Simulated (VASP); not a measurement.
# Ni (P6_3/mmc) in VASP: further runs, part 2 of 2

VASP 6.6.1.

### Step 4. Single point, LDA (10.03 Å³/atom)

This run uses another cell than the first one, of 10.03 Å³/atom.

INCAR reads:

```
SYSTEM = Ni
ALGO = Normal ; EDIFF = 1E-7
ENCUT = 520 ; GGA = CA
ISIF = 2 ; ISMEAR = -1
LASPH = .TRUE. ; LCHARG = .FALSE.
LREAL = .FALSE. ; LWAVE = .FALSE.
NBANDS = 28 ; NELM = 60
PREC = Accurate ; SIGMA = 0.1
```

KPOINTS reads:

```
k-points
0
G
  17 17 5
  0 0 0
```

POSCAR reads:

```
Ni
1.0
    2.4177457299      0.0000000000      0.0000000000
   -1.2088728649      2.0938292220      0.0000000000
    0.0000000000      0.0000000000      7.9214682383
Ni
4
Direct
    0.0000000000      1.0000000000      0.0000000000
    1.0000000000      1.0000000000      0.5000000000
    0.3333333333      0.6666666667      0.2500000000
    0.6666666667      0.3333333333      0.7500000000
```

Potentials or basis: VASP PAW LDA potentials, release 64 (Ni).

On the command line:

```bash
> cat potpaw_LDA.64/Ni/POTCAR > POTCAR
> mpirun -np 1 vasp_std > vasp.out
```

OUTCAR:

```text
SYSTEM = Ni
   EDIFF = 1E-7
   ENCUT = 520
   GGA = CA
   ISIF = 2
   ISMEAR = -1
   LASPH = .TRUE.
   LREAL = .FALSE.
   NELM = 60
   PREC = Accurate

 ion  position               nearest neighbor table
   1  0.000  0.000  0.000-   3 2.42   4 2.42   3 2.42   4 2.42   4 2.42   3 2.42
   2  0.000  0.000  0.500-   3 2.42   4 2.42   3 2.42   4 2.42   4 2.42   3 2.42
   3  0.333  0.667  0.250-   1 2.42   2 2.42   1 2.42   2 2.42   1 2.42   2 2.42
   4  0.667  0.333  0.750-   1 2.42   2 2.42   1 2.42   2 2.42   1 2.42   2 2.42

  LATTYP: Found a hexagonal cell.
 ALAT       =     2.4177457299
 C/A-ratio  =     3.2763859906

  Lattice vectors:

 A1 = (   2.4177457299,   0.0000000000,   0.0000000000)
 A2 = (  -1.2088728649,   2.0938292220,   0.0000000000)
 A3 = (   0.0000000000,   0.0000000000,   7.9214682383)

Analysis of symmetry for initial positions (statically):
=====================================================================
 Subroutine PRICEL returns:
 Original cell was already a primitive cell.

 Routine SETGRP: Setting up the symmetry group for a
 hexagonal supercell.

 Subroutine GETGRP returns: Found 24 space group operations
 (whereof 12 operations were pure point group operations)
 out of a pool of 24 trial point group operations.

The static configuration has the point symmetry D_3d.
 The point group associated with its full space group is D_6h.

Analysis of symmetry for dynamics (positions and initial velocities):
=====================================================================
 Subroutine PRICEL returns:
 Original cell was already a primitive cell.

 Routine SETGRP: Setting up the symmetry group for a
 hexagonal supercell.

 Subroutine GETGRP returns: Found 24 space group operations
 (whereof 12 operations were pure point group operations)
 out of a pool of 24 trial point group operations.

The dynamic configuration has the point symmetry D_3d.
 The point group associated with its full space group is D_6h.

 Subroutine INISYM returns: Found 24 space group operations
 (whereof 12 operations are pure point group operations),
 and found     1 'primitive' translations

----------------------------------------------------------------------------------------

                                     Primitive cell

  volume of cell :      40.1012

  direct lattice vectors                    reciprocal lattice vectors
     2.417745730  0.000000000  0.000000000     0.413608424  0.238796935  0.000000000
    -1.208872865  2.093829222  0.000000000     0.000000000  0.477593869  0.000000000
     0.000000000  0.000000000  7.921468238     0.000000000  0.000000000  0.126239224

  length of vectors
     2.417745730  2.417745730  7.921468238     0.477593869  0.477593869  0.126239224

  position of ions in fractional coordinates (direct lattice)
     0.000000000  0.000000000  0.000000000
     0.000000000  0.000000000  0.500000000
     0.333333333  0.666666667  0.250000000
     0.666666667  0.333333333  0.750000000

  ion indices of the primitive-cell ions
   primitive index   ion index
                 1           1
                 2           2
                 3           3
                 4           4

----------------------------------------------------------------------------------------
[... 24 lines left out ...]

 Following reciprocal coordinates:
            Coordinates               Weight
  0.000000  0.000000  0.000000      1.000000
  0.058824 -0.000000  0.000000      6.000000
  0.117647 -0.000000  0.000000      6.000000
  0.176471 -0.000000  0.000000      6.000000
  0.235294 -0.000000  0.000000      6.000000
  0.294118 -0.000000  0.000000      6.000000
[... 16 lines left out ...]
  0.411765  0.117647  0.000000     12.000000
  0.176471  0.176471  0.000000      6.000000
 [... further k-points ...]
   k-points           NKPTS =     99   k-points in BZ     NKDIM =     99   number of bands    NBANDS=     28
   number of dos      NEDOS =    301   number of ions     NIONS =      4
   total plane-waves  NPLWV =  19440
   dimension x,y,z NGX =    18 NGY =   18 NGZ =   60
   dimension x,y,z NGXF=    36 NGYF=   36 NGZF=  120
   ions per type =               4
   NGX,Y,Z   is equivalent  to a cutoff of  12.38, 12.38, 12.59 a.u.
   NGXF,Y,Z  is equivalent  to a cutoff of  24.75, 24.75, 25.18 a.u.
 SYSTEM =  Ni
   PREC   = accura    normal or accurate (medium, high low for compatibility)
   ISTART =      0    job   : 0-new  1-cont  2-samecut
   ICHARG =      2    charge: 1-file 2-atom 10-const
   ISPIN  =      1    spin polarized calculation?
   LNONCOLLINEAR =      F non collinear calculations
   LSORBIT =      F    spin-orbit coupling
   LASPH  =      T    aspherical Exc in radial PAW
   ENCUT  =  520.0 eV  38.22 Ry    6.18 a.u.   4.50  4.50 14.73*2*pi/ulx,y,z
   NELM   =     60;   NELMIN=  2; NELMDL= -5     # of ELM steps
   EDIFF  = 0.1E-06   stopping-criterion for ELM
   LREAL  =      F    real-space projection
   EDIFFG = 0.1E-05   stopping-criterion for IOM
   NSW    =      0    number of steps for IOM
   IBRION =     -1    ionic relax: 0-MD 1-quasi-New 2-CG
   NFREE  =      0    steps in history (QN), initial steepest desc. (CG)
   ISIF   =      2    stress and relaxation
   ISYM   =      2    0-nonsym 1-usesym 2-fastsym
   POTIM  = 0.5000    time-step for ionic-motion
   TEBEG  =    0.0;   TEEND  =   0.0 temperature during run
   PSTRESS=    0.0 pullay stress
   NELECT =      40.0000    total number of electrons
   NUPDOWN=      -1.0000    fix difference up-down
   EMIN   =  10.00;   EMAX   =-10.00  energy-range for DOS
   EFERMI =   0.00;   METHOD = LEGACY
   ISMEAR =    -1;   SIGMA  =   0.10  broadening in eV -4-tet -1-fermi 0-gaus
   EFERMI_NEDOS =   21; number of points for ismear=-14 and -15
   IALGO  =     38    algorithm
   IMIX   =      4    mixing-type and parameters
     AMIX     =   0.40;   BMIX     =  1.00
     AMIX_MAG =   1.60;   BMIX_MAG =  1.00
  volume/ion in A,a.u.               =      10.03        67.65
  Fermi-wavevector in a.u.,A,eV,Ry     =   1.635720  3.091063 36.403476  2.675580
  Thomas-Fermi vector in A             =   2.727146
   LORBIT       =      0    0 simple, 1 ext, 2 COOP (PROOUT), +10 PAW based schemes
   GGA     = CA    functional components
   LHFCALC =     F    Hartree Fock is set to
   AEXX    =    0.0000 exact exchange contribution
   IVDW    =     0    specifies the selected vdW correction
   LEPSILON=     F    determine dielectric tensor
   LRPA    =     F    only Hartree local field effects (RPA)
 non-spin polarized calculation
  energy-cutoff  :      520.00
  volume of cell :       40.10
 maximum number of plane-waves:      1109
 NGX is ok and might be reduce to    18
   NGX =  9   NGY =  9   NGZ = 29

 number of electron      39.9999945 magnetization

 Free energy of the ion-electron system (eV)
  ---------------------------------------------------
  ext. energy  EPLUGINS =         0.00000000
  ---------------------------------------------------
  free energy    TOTEN  =       -26.31827011 eV

  energy without entropy =      -25.98030219  energy(sigma->0) =      -26.14928615

 E-fermi :  10.1364     XC(G=0): -14.1031

 val. band max:       10.1358478145   @ k =   0.4706  -0.0000   0.2000
 cond. band min:      10.1373814500   @ k =   0.4706  -0.0000   0.0000
 fundamental gap:      0.0015336356
 Fermi energy:        10.1363722864

 k-point     1 :       0.0000    0.0000    0.0000
  band No.  band energies     occupation
      1       0.7007      2.00000
      2       3.0546      2.00000
      3       3.0554      2.00000
      4       5.1798      2.00000
      5       7.5689      2.00000
      6       7.6017      2.00000
[... 733 lines left out ...]
     27      23.3875      0.00000
     28      25.2903      0.00000

 [... further k-points ...]

------------------------ aborting loop because EDIFF is reached ----------------------------------------

  FORCE on cell =-STRESS in cart. coord.  units (eV):
  Direction    XX          YY          ZZ          XY          YZ          ZX
  --------------------------------------------------------------------------------------
  -------------------------------------------------------------------------------------
  Total       -0.0260509     -0.0260509     -0.0184801     -0.0000000      0.0000000      0.0000000
  in kB       -1.0408221     -1.0408221     -0.7383430     -0.0000000      0.0000000      0.0000000
  external PRESSURE =      -0.9399957 kB  Pullay stress =       0.0000000 kB

 VOLUME and BASIS-vectors are now :
 -----------------------------------------------------------------------------
  energy-cutoff  :      520.00
  volume of cell :       40.10
      direct lattice vectors                 reciprocal lattice vectors
     2.417745730  0.000000000  0.000000000     0.413608424  0.238796935  0.000000000
    -1.208872865  2.093829222  0.000000000     0.000000000  0.477593869  0.000000000
     0.000000000  0.000000000  7.921468238     0.000000000  0.000000000  0.126239224

 POSITION                                       TOTAL-FORCE (eV/Angst)
 -----------------------------------------------------------------------------------
      0.00000      0.00000      0.00000        -0.000000      0.000000      0.000000
      0.00000      0.00000      3.96073        -0.000000      0.000000      0.000000
     -0.00000      1.39589      1.98037         0.000000      0.000000     -0.000000
      1.20887      0.69794      5.94110        -0.000000      0.000000      0.000000
 -----------------------------------------------------------------------------------
    total drift:                                0.000000     -0.000000      0.000000

  FREE ENERGIE OF THE ION-ELECTRON SYSTEM (eV)
  ---------------------------------------------------
  free  energy   TOTEN  =       -26.3182701092 eV

  energy  without entropy=      -25.9803021869  energy(sigma->0) =      -26.14928615
```

OSZICAR:

```text
N       E                     dE             d eps       ncg     rms          rms(c)
DAV:   1     0.251256659715E+03    0.25126E+03   -0.17997E+04  5784   0.211E+03
DAV:   2    -0.155975391592E+02   -0.26685E+03   -0.25573E+03  5556   0.356E+02
DAV:   3    -0.305705254932E+02   -0.14973E+02   -0.14443E+02  5928   0.115E+02
DAV:   4    -0.308105836784E+02   -0.24006E+00   -0.23979E+00  6144   0.152E+01
DAV:   5    -0.308186094684E+02   -0.80258E-02   -0.80254E-02  7044   0.221E+00    0.217E+01
DAV:   6    -0.275451803654E+02    0.32734E+01   -0.30820E+01  5988   0.880E+01    0.113E+01
DAV:   7    -0.267254709384E+02    0.81971E+00   -0.75397E+00  6108   0.474E+01    0.100E+01
DAV:   8    -0.274120683440E+02   -0.68660E+00   -0.11411E+01  6420   0.632E+01    0.137E+01
DAV:   9    -0.263232400940E+02    0.10888E+01   -0.23282E+00  6876   0.337E+01    0.125E+00
DAV:  10    -0.263210548557E+02    0.21852E-02   -0.12491E-01  6228   0.381E+00    0.554E-01
DAV:  11    -0.263192760395E+02    0.17788E-02   -0.52180E-03  6616   0.797E-01    0.325E-01
DAV:  12    -0.263187198886E+02    0.55615E-03   -0.35451E-04  6164   0.209E-01    0.249E-01
DAV:  13    -0.263182752363E+02    0.44465E-03   -0.97321E-04  6368   0.525E-01    0.471E-02
DAV:  14    -0.263182708031E+02    0.44332E-05   -0.11426E-04  6376   0.135E-01    0.932E-03
DAV:  15    -0.263182703357E+02    0.46745E-06   -0.10532E-05  6008   0.483E-02    0.812E-03
DAV:  16    -0.263182701094E+02    0.22623E-06   -0.17524E-06  6384   0.219E-02    0.122E-03
DAV:  17    -0.263182701092E+02    0.19827E-09   -0.98648E-08  3100   0.384E-03
   1 F= -.26318270E+02 E0= -.26149286E+02  d E =-.337968E+00
```

Run time: 1.8 min. Hardware: 1 thread of Intel Xeon Platinum 8259CL at 2.50GHz (Skylake/Cascade Lake), shared host; peak memory 0.19 GiB.

Results:

```
Free energy            : -26.3183 eV
Pressure               : -0.1 GPa
Band gap on the k mesh : zero (bands 20 and 21 overlap by 0.64 eV)
```

Caveat: the run has no spin polarisation.

### Step 5. Single point, LDA (10.43 Å³/atom)

This run uses another cell than the first one, of 10.43 Å³/atom.

INCAR reads:

```
PREC = Accurate
ENCUT = 520
EDIFF = 1E-6
ISMEAR = -1
SIGMA = 0.1
LREAL = F
LASPH = T
NELM = 80
ALGO = Normal
ISIF = 2
LWAVE = F
LCHARG = T
GGA = CA
LELF = T
LVHAR = T
NBANDS = 28
```

KPOINTS reads:

```
regular mesh
0
Gamma
  17 17 5
```

POSCAR reads:

```
Ni
1.0
    2.4495618223      0.0000000000      0.0000000000
   -1.2247809111      2.1213827662      0.0000000000
    0.0000000000      0.0000000000      8.0257100377
Ni
4
Direct
    0.0000000000      1.0000000000      0.0000000000
    1.0000000000      1.0000000000      0.5000000000
    0.3333333333      0.6666666667      0.2500000000
    0.6666666667      0.3333333333      0.7500000000
```

On the command line:

```bash
> cat potpaw_LDA.64/Ni/POTCAR > POTCAR
> mpirun -np 1 vasp_std > vasp.out
```

Run time: 93 s. Hardware: 1 thread of Intel Xeon Platinum 8259CL at 2.50GHz (Skylake/Cascade Lake), shared host; peak memory 0.19 GiB.

It converged, with:

| Property | Result |
| --- | --- |
| Free energy | -26.2709 eV |
| Pressure | -9.0 GPa |
| Band gap on the k mesh | zero (bands 20 and 21 overlap by 0.60 eV) |

Levels at points of the mesh, in eV from the Fermi level:
```
           k point  band 16  band 17  band 18  band 19  band 20  band 21  band 22  band 23  band 24  band 25
(0.00, 0.00, 0.00)    -1.03    -1.03    -0.72    -0.72    -0.47    -0.47    -0.24    -0.09    -0.09     6.29
```

Caveat: the cell stands under tension; the run has no spin polarisation. Spin polarisation is off, so any magnetic state and its effect on volume and gap are missing.

### Step 6. Summary

```tsv
cell	gap on the mesh (eV)	pressure (GPa)
a = 2.351, b = 2.351, c = 7.704 Å, angles 90.0, 90.0, 120.0°, 4 atoms	none	25.6
a = 2.385, b = 2.385, c = 7.814 Å, angles 90.0, 90.0, 120.0°, 4 atoms	none	11.3
a = 2.418, b = 2.418, c = 7.921 Å, angles 90.0, 90.0, 120.0°, 4 atoms	none	-0.1
a = 2.450, b = 2.450, c = 8.026 Å, angles 90.0, 90.0, 120.0°, 4 atoms	none	-9.0
```

Alike in all rows: task single point; level LDA; potentials or basis VASP PAW LDA potentials, release 64 (Ni); no spin polarisation; k mesh 17 × 17 × 5; cutoff (eV) 520; smearing fermi-dirac 0.1 eV.

Caveats: the run has no spin polarisation; the cell stands under pressure (at least some runs); the cell stands under tension (at least some runs).

Total energies depend on the potentials used, so only differences within one code and one set of settings carry meaning.
